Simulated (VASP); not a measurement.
# LaPSe4 (P6/mmm) in VASP: relaxation of cell and atoms with PBE

Aim: the relaxation of cell and atoms of LaPSe4 with PBE.

Program: VASP 6.6.1. These are calculated values, not measurements. Logs are shortened: lines on timing, memory, paths and dates and some standing lists are left out, and cuts for length are marked.

### 1 The cell of the first run

It takes space group P6/mmm (No. 191, hexagonal). The conventional cell has a = 4.568 Å, b = 4.568 Å, c = 10.499 Å, α = 90.00°, β = 90.00°, γ = 120.00°. Within 4.8 Å of La (site symmetry 6/mmm) lie 12 Se at 3.64 Å and 6 La at 4.57 Å. P (site symmetry 6/mmm) has 12 Se at 3.80 Å and 6 P at 4.57 Å within 5.0 Å. Se (site symmetry 3m) has 3 Se at 2.64 Å within 3.5 Å.

The cell was generated, and may not be a known phase.

### 2 Relaxation of cell and atoms, PBE

INCAR

```
SYSTEM = LaPSe4
PREC     = Accurate       ! precision mode
ENCUT    = 500            ! plane-wave cutoff, eV
EDIFF    = 1E-7           ! SCF threshold, eV
ISMEAR   = 0              ! smearing method
SIGMA    = 0.15           ! smearing width, eV
LREAL    = .False.        ! projectors in reciprocal space
LASPH    = .True.         ! aspherical terms in the spheres
NELM     = 200            ! most SCF steps
ALGO     = Normal         ! electronic algorithm
ISIF     = 3              ! what is computed and relaxed
LWAVE    = .False.        ! write WAVECAR
LCHARG   = .False.        ! write CHGCAR
GGA      = PE             ! functional
IBRION   = 2              ! ionic algorithm
NSW      = 36             ! ionic steps
EDIFFG   = -0.08          ! ionic threshold
GGA_COMPAT= .False.      
NELMIN   = 4            
LMAXMIX  = 6              ! l up to which the mixer works
```

KPOINTS

```
Automatic mesh
0
Gamma
  3 3 1
  0 0 0
```

POSCAR

```
LaPSe4
1.0
    4.5683876700      0.0000000000      0.0000000000
   -2.2841938300      3.9563397700      0.0000000000
    0.0000000000      0.0000000000     10.4991426200
La P Se
1 1 4
Direct
    0.0000000000      0.0000000000      0.0000000000
    0.0000000000      0.0000000000      0.5000000000
    0.3333333300      0.6666666700      0.7605441200
    0.3333333300      0.6666666700      0.2394558800
    0.6666666700      0.3333333300      0.7605441200
    0.6666666700      0.3333333300      0.2394558800
```

Potentials or basis: VASP PAW PBE potentials, release 64 (La, P, Se).

Command:

```
$ cat potpaw_PBE.64/La/POTCAR potpaw_PBE.64/P/POTCAR potpaw_PBE.64/Se/POTCAR > POTCAR
$ mpirun -np 1 vasp_std > vasp.out
```

OUTCAR:

```text
SYSTEM = LaPSe4
   PREC = Accurate
   ENCUT = 500
   EDIFF = 1E-7
   ISMEAR = 0
   LREAL = .False.
   LASPH = .True.
   NELM = 200
   ISIF = 3
   GGA = PE
   IBRION = 2
   NSW = 36
   EDIFFG = -0.08
   NELMIN = 4

 ion  position               nearest neighbor table
   1  0.000  0.000  0.000-
   2  0.000  0.000  0.500-
   3  0.333  0.667  0.761-   5 2.64   5 2.64   5 2.64
   4  0.333  0.667  0.239-   6 2.64   6 2.64   6 2.64
   5  0.667  0.333  0.761-   3 2.64   3 2.64   3 2.64
   6  0.667  0.333  0.239-   4 2.64   4 2.64   4 2.64

  LATTYP: Found a hexagonal cell.
 ALAT       =     4.5683876700
 C/A-ratio  =     2.2982162151

  Lattice vectors:

 A1 = (   4.5683876700,   0.0000000000,   0.0000000000)
 A2 = (  -2.2841938300,   3.9563397700,   0.0000000000)
 A3 = (   0.0000000000,   0.0000000000,  10.4991426200)

Analysis of symmetry for initial positions (statically):
=====================================================================
 Subroutine PRICEL returns:
 Original cell was already a primitive cell.

 Routine SETGRP: Setting up the symmetry group for a
 hexagonal supercell.

 Subroutine GETGRP returns: Found 24 space group operations
 (whereof 24 operations were pure point group operations)
 out of a pool of 24 trial point group operations.

The static configuration has the point symmetry D_6h.

Analysis of symmetry for dynamics (positions and initial velocities):
=====================================================================
 Subroutine PRICEL returns:
 Original cell was already a primitive cell.

 Routine SETGRP: Setting up the symmetry group for a
 hexagonal supercell.

 Subroutine GETGRP returns: Found 24 space group operations
 (whereof 24 operations were pure point group operations)
 out of a pool of 24 trial point group operations.

The dynamic configuration has the point symmetry D_6h.

 Subroutine INISYM returns: Found 24 space group operations
 (whereof 24 operations are pure point group operations),
 and found     1 'primitive' translations

----------------------------------------------------------------------------------------

                                     Primitive cell

  volume of cell :     189.7625

  direct lattice vectors                    reciprocal lattice vectors
     4.568387670  0.000000000  0.000000000     0.218895609  0.126379439  0.000000000
    -2.284193830  3.956339770  0.000000000     0.000000000  0.252758878  0.000000000
[... 65 lines left out ...]
   ISPIN  =      1    spin polarized calculation?
   LNONCOLLINEAR =      F non collinear calculations
   LSORBIT =      F    spin-orbit coupling
   LASPH  =      T    aspherical Exc in radial PAW
   ENCUT  =  500.0 eV  36.75 Ry    6.06 a.u.   8.33  8.33 19.14*2*pi/ulx,y,z
   NELM   =    200;   NELMIN=  4; NELMDL= -5     # of ELM steps
   EDIFF  = 0.1E-06   stopping-criterion for ELM
   LREAL  =      F    real-space projection
   EDIFFG = -.8E-01   stopping-criterion for IOM
   NSW    =     36    number of steps for IOM
   IBRION =      2    ionic relax: 0-MD 1-quasi-New 2-CG
   NFREE  =      1    steps in history (QN), initial steepest desc. (CG)
   ISIF   =      3    stress and relaxation
   ISYM   =      2    0-nonsym 1-usesym 2-fastsym
   POTIM  = 0.5000    time-step for ionic-motion
   TEBEG  =    0.0;   TEEND  =   0.0 temperature during run
   PSTRESS=    0.0 pullay stress
   NELECT =      40.0000    total number of electrons
   NUPDOWN=      -1.0000    fix difference up-down
   EMIN   =  10.00;   EMAX   =-10.00  energy-range for DOS
   EFERMI =   0.00;   METHOD = LEGACY
   ISMEAR =     0;   SIGMA  =   0.15  broadening in eV -4-tet -1-fermi 0-gaus
   EFERMI_NEDOS =   21; number of points for ismear=-14 and -15
   IALGO  =     38    algorithm
   IMIX   =      4    mixing-type and parameters
     AMIX     =   0.40;   BMIX     =  1.00
     AMIX_MAG =   1.60;   BMIX_MAG =  1.00
  volume/ion in A,a.u.               =      31.63       213.43
  Fermi-wavevector in a.u.,A,eV,Ry     =   0.974297  1.841154 12.915394  0.949255
  Thomas-Fermi vector in A             =   2.104745
   LORBIT       =      0    0 simple, 1 ext, 2 COOP (PROOUT), +10 PAW based schemes
   GGA     = PE    functional components
   LHFCALC =     F    Hartree Fock is set to
   AEXX    =    0.0000 exact exchange contribution
   IVDW    =     0    specifies the selected vdW correction
   LEPSILON=     F    determine dielectric tensor
   LRPA    =     F    only Hartree local field effects (RPA)
 conjugate gradient relaxation of ions
 non-spin polarized calculation
 Gauss-broadening in eV      SIGMA  =   0.15
  energy-cutoff  :      500.00
  volume of cell :      189.76
 maximum number of plane-waves:      4820
 NGX is ok and might be reduce to    36
   NGX = 17   NGY = 17   NGZ = 39

--------------------------------------- Ionic step        1  -------------------------------------------

 number of electron      40.0000003 magnetization

 Free energy of the ion-electron system (eV)
  ---------------------------------------------------
  ext. energy  EPLUGINS =         0.00000000
  ---------------------------------------------------
  free energy    TOTEN  =       -21.45239429 eV

  energy without entropy =      -21.32462064  energy(sigma->0) =      -21.38850747

------------------------ aborting loop because EDIFF is reached ----------------------------------------

  FORCE on cell =-STRESS in cart. coord.  units (eV):
  Direction    XX          YY          ZZ          XY          YZ          ZX
  --------------------------------------------------------------------------------------
  -------------------------------------------------------------------------------------
  Total        0.7613276      0.7613276    -11.4652906      0.0000000      0.0000000      0.0000000
  in kB        6.4279393      6.4279393    -96.8022117      0.0000000      0.0000000      0.0000000
  external PRESSURE =     -27.9821110 kB  Pullay stress =       0.0000000 kB
[... 280 lines left out ...]
     23       8.2919      0.00000
     24       8.4992      0.00000

[... ionic steps 4 to 11 ...]

--------------------------------------- Ionic step       12  -------------------------------------------

 number of electron      39.9999997 magnetization

------------------------ aborting loop because EDIFF is reached ----------------------------------------
[... 75 lines left out ...]
--------------------------------------- Ionic step       14  -------------------------------------------

 number of electron      39.9999999 magnetization

 Free energy of the ion-electron system (eV)
  ---------------------------------------------------
  ext. energy  EPLUGINS =         0.00000000
  ---------------------------------------------------
  free energy    TOTEN  =       -24.09209210 eV

  energy without entropy =      -24.05514399  energy(sigma->0) =      -24.07361805

 E-fermi :   5.5810     XC(G=0):  -9.8352

 val. band max:        5.5601568774   @ k =   0.0000   0.0000   0.0000
 cond. band min:       5.8525842781   @ k =   0.3333   0.0000   0.0000
 fundamental gap:      0.2924274006
 Fermi energy:         5.5809981814
[... 112 lines left out ...]
  FREE ENERGIE OF THE ION-ELECTRON SYSTEM (eV)
  ---------------------------------------------------
  free  energy   TOTEN  =       -24.0920921036 eV

  energy  without entropy=      -24.0551439920  energy(sigma->0) =      -24.07361805

 reached required accuracy - stopping structural energy minimisation
```

OSZICAR:

```text
N       E                     dE             d eps       ncg     rms          rms(c)
DAV:   1     0.335170193861E+03    0.33517E+03   -0.14868E+04   144   0.167E+03
DAV:   2     0.414652135855E+02   -0.29370E+03   -0.28814E+03   208   0.304E+02
DAV:   3    -0.115845256464E+02   -0.53050E+02   -0.52610E+02   184   0.155E+02
[... 194 lines left out ...]
DAV:   4    -0.240920802170E+02    0.11514E-02   -0.50111E-03   240   0.572E-01    0.519E-02
DAV:   5    -0.240920823856E+02   -0.21686E-05   -0.35741E-04   208   0.123E-01    0.318E-02
DAV:   6    -0.240920892633E+02   -0.68777E-05   -0.25328E-05   256   0.394E-02    0.136E-02
DAV:   7    -0.240920921744E+02   -0.29111E-05   -0.66737E-06   208   0.137E-02    0.254E-03
DAV:   8    -0.240920921036E+02    0.70838E-07   -0.59011E-07   176   0.465E-03
  14 F= -.24092092E+02 E0= -.24073618E+02  d E =-.682883E-02
```

Run time: 9.1 min. Hardware: 1 thread of Intel Xeon 8481C, shared host; peak memory 0.34 GiB.

Results:

```
Free energy                           : -24.0921 eV
Relaxed volume                        : 24.47 Å³/atom
Relaxed cell                          : a = 4.727 Å, b = 4.727 Å, c = 7.587 Å, α = 90.00°, β = 90.00°, γ = 120.00°
Space group after relaxing (to 0.1 Å) : P6/mmm (No. 191)
Energy gained by relaxing             : 439.9 meV/atom
Ionic steps                           : 14
Pressure after relaxing               : 0.0 GPa
Largest force after relaxing          : 0.024 eV/Å
Band gap on the k mesh                : 0.12 eV (least direct gap 0.41 eV)
```

Forces on the atoms (eV/Å):
```
La   0.000  0.000  0.000
P    0.000  0.000  0.000
Se   0.000  0.000  0.024
Se   0.000  0.000 -0.024
Se   0.000  0.000  0.024
Se   0.000  0.000 -0.024
```

The path:
| step | energy change (eV) | largest force (eV/Å) | pressure (GPa) | volume (Å³) |
| --- | --- | --- | --- | --- |
| 1 | 0.0000 | 0.8017 | -2.80 | 189.76 |
| 2 | -1.0673 | 0.4404 | -1.29 | 174.38 |
| 3 | -1.7856 | 0.2532 | 0.41 | 160.34 |
| 4 | -1.6331 | 0.8887 | 9.62 | 131.26 |
| 5 | -2.1339 | 0.7093 | 3.34 | 146.47 |
| 6 | -2.2750 | 0.4678 | -1.44 | 154.19 |
| 7 | -2.3168 | 0.5715 | 0.01 | 151.58 |
| 8 | -2.3971 | 0.5221 | -0.34 | 151.82 |
| 9 | -2.5681 | 0.2522 | -1.31 | 152.52 |
| 10 | -2.3868 | 0.5404 | -2.47 | 153.82 |
| 11 | -2.5956 | 0.0402 | -1.78 | 152.87 |
| 12 | -2.6328 | 0.0299 | 0.01 | 146.93 |
| 13 | -2.6329 | 0.0277 | -0.03 | 147.08 |
| 14 | -2.6397 | 0.0245 | -0.04 | 146.83 |

Final structure:
```yaml
crystal:
  lattice:
    - [4.72715, 0.00000, 0.00000]
    - [-2.36357, 4.09383, 0.00000]
    - [0.00000, 0.00000, 7.58724]
  atoms:
    - { symbol: La, position: [0.00000, 0.00000, 0.00000] }
    - { symbol: P, position: [0.00000, 0.00000, 0.50000] }
    - { symbol: Se, position: [0.33333, 0.66667, 0.73835] }
    - { symbol: Se, position: [0.33333, 0.66667, 0.26165] }
    - { symbol: Se, position: [0.66667, 0.33333, 0.73835] }
    - { symbol: Se, position: [0.66667, 0.33333, 0.26165] }
```

Levels at points of the mesh, in eV from the valence-band top:
```tsv
k point	band 18	band 19	band 20	band 21	band 22	band 23
(0.00, 0.00, 0.00)	-1.32	-1.32	-1.14	0.12	0.95	1.10
```

Caveat: the k points lie up to 0.83 Å⁻¹ apart in the final cell, too coarse for converged energies, forces and pressures; the volume moved by over 15 % at a fixed basis, so the end points are rough; the smearing spreads over this small gap; semilocal functionals underestimate gaps, and a narrow one can read as zero; spin-orbit coupling is left out, which moves the levels of the heavy elements.

The gap in the log of VASP goes by the Fermi energy; the results here count the filled bands.